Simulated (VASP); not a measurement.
Write the native input for VASP 6.6.1 that does the following.

```
Task                   : single point
Functional             : PBE
Potentials or basis    : VASP PAW PBE potentials, release 64 (Mg, F)
Cutoff                 : 520 eV
k mesh                 : 10 × 10 × 10
Occupations            : fermi-dirac, width 0.02 eV
Spin                   : no spin polarisation
Dipole correction      : no
Further INCAR settings : ALGO = Normal; EDIFF = 1e-06; NBANDS = 15
```

The structure of MgF2 lies in POSCAR:

```
MgF2
1.0
    0.0000000000      2.4613375095      2.4613375095
    2.4098955555      0.0000000000      2.4613375095
    2.4098955555      2.4613375095      0.0000000000
Mg F
1 2
Direct
    0.0000000000      0.0000000000      0.0000000000
    0.2500000000      0.2500000000      0.2500000000
    0.7500000000      0.7500000000      0.7500000000
```

This cell differs from its parent crystal: uniaxial x strain -2.1%.

One way to write it, as run:

INCAR

```
PREC = Accurate ; ENCUT = 520
EDIFF = 1E-6 ; ISMEAR = -1
SIGMA = 0.02 ; LREAL = False
LASPH = True ; NELM = 100
ALGO = Normal ; ISIF = 2
LWAVE = False ; LCHARG = False
GGA = PE ; NBANDS = 15
```

KPOINTS

```
regular mesh
0
Gamma
  10 10 10
```

Potentials or basis: VASP PAW PBE potentials, release 64 (Mg, F).

Launch:

```sh
$ cat potpaw_PBE.64/Mg/POTCAR potpaw_PBE.64/F/POTCAR > POTCAR
$ mpirun -np 1 vasp_std > vasp.out
```

Results of the run:

```yaml
Pressure: 7.1 GPa
Band_gap_on_the_k_mesh: 6.48 eV (least direct gap 7.12 eV)
```

Caveat: the cell differs from its parent crystal (uniaxial x strain -2.1%); the cell stands under pressure.

Run time: 60 s on 1 thread of Intel(R) Xeon(R) Platinum 8259CL CPU @ 2.50GHz (Skylake/Cascade Lake), on a shared host, peak memory 0.18 GiB.
